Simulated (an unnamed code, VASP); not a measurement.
One calculation of In2SbSe3, two programs

INCAR

```
PREC = Accurate
ENCUT = 600
EDIFF = 1E-7
ISMEAR = 0
SIGMA = 0.1
LREAL = False
LASPH = True
NELM = 100
ALGO = Normal
ISIF = 3
LWAVE = False
LCHARG = False
GGA = PE
IBRION = 2
NSW = 90
EDIFFG = -0.04
```

File KPOINTS:

```
Automatic mesh
0
Gamma
  4 4 2
```

The input POSCAR:

```
In2SbSe3
1.0
    4.3851837600      0.0000000000      0.0000000000
    0.0000000000      4.3851837600      0.0000000000
    0.0000000000      0.0000000000      8.7774167000
In Sb Se
2 1 3
Direct
    0.0000000000      0.5000000000      0.0000000000
    0.5000000000      0.0000000000      0.0000000000
    0.5000000000      0.5000000000      0.0000000000
    0.5000000000      0.5000000000      0.2490569100
    0.5000000000      0.5000000000      0.7509430900
    0.0000000000      0.0000000000      0.5000000000
```

Input for the unnamed code:

```yaml
crystal:
  lattice:
    - [4.38518376, 0.0, 0.0]
    - [0.0, 4.38518376, 0.0]
    - [0.0, 0.0, 8.7774167]
  atoms:
    - { symbol: In, position: [0.0, 0.5, 0.0] }
    - { symbol: In, position: [0.5, 0.0, 0.0] }
    - { symbol: Sb, position: [0.5, 0.5, 0.0] }
    - { symbol: Se, position: [0.5, 0.5, 0.24905691] }
    - { symbol: Se, position: [0.5, 0.5, 0.75094309] }
    - { symbol: Se, position: [0.0, 0.0, 0.5] }
basis:
  ecutwfc: 420
kpoints:
  mp_grid: { grid: [4, 4, 2] }
hamiltonian:
  xc: pbe
scf:
  occupations: { method: gaussian, width: 0.1 }
  lower_state_search: "off"
output:
  forces: true
  stress: true
  eigenvalues: true
relax:
  adjacent_minimum: "off"
  f_tol: 0.04
  max_steps: 70
  cell: { stress_tol: 0.4 }
```

Alike in both runs: task relaxation of cell and atoms; functional PBE; k mesh 4 × 4 × 2; occupations gaussian, width 0.1 eV; no spin polarisation.

```csv
,VASP,unnamed code
version,VASP 6.6.1,unnamed code
potentials or method,"VASP PAW PBE potentials, release 64 (In_d, Sb, Se), cutoff 600 eV","scalar-relativistic, plane waves, PAW"
valence electrons in the cell,49,89
```

VASP gave:

| Item | Value |
| --- | --- |
| gap on the k mesh at the Fermi level, each at its own relaxed structure (eV) | none |
| relaxed volume (Å³/atom) | 47.94 |
| relaxed length of the cell vector where the two differ most in proportion (Å) | 6.144 |

Q: Which values does the unnamed code return?

A: gap on the k mesh at the Fermi level, each at its own relaxed structure (eV): none; relaxed volume (Å³/atom): 47.28; relaxed length of the cell vector where the two differ most in proportion (Å): 6.104.

A gap of «none» marks a metal or a gap that the smearing closes. VASP's potentials hold 49 valence electrons a cell and the unnamed code's 89, so a difference there can come from the potentials and not from the codes.

Neither program's run includes spin-orbit coupling. Noted on VASP's run: the volume moved by over 15 %.

Cost of the runs:

|  | unnamed code | VASP |
| --- | --- | --- |
| wall time | 38 s | not given |
| run on | 1 thread | 1 core |
| processor | AMD EPYC 9R45 (Zen 5) | Intel Xeon 8259CL |
| launch command | `dft run input.yaml --threads 1 --pin off --max-ram 2560MiB --backend cpu --events-out ev --progress --plain --runs-dir out` | `mpirun -np 1 vasp_std > vasp.out` |

Each time is that of a single run on a host shared with other jobs, which can slow it. The unnamed code's time covers its whole relaxation, of 14 steps. The unnamed code was a development build. These times show the scale of the cost.
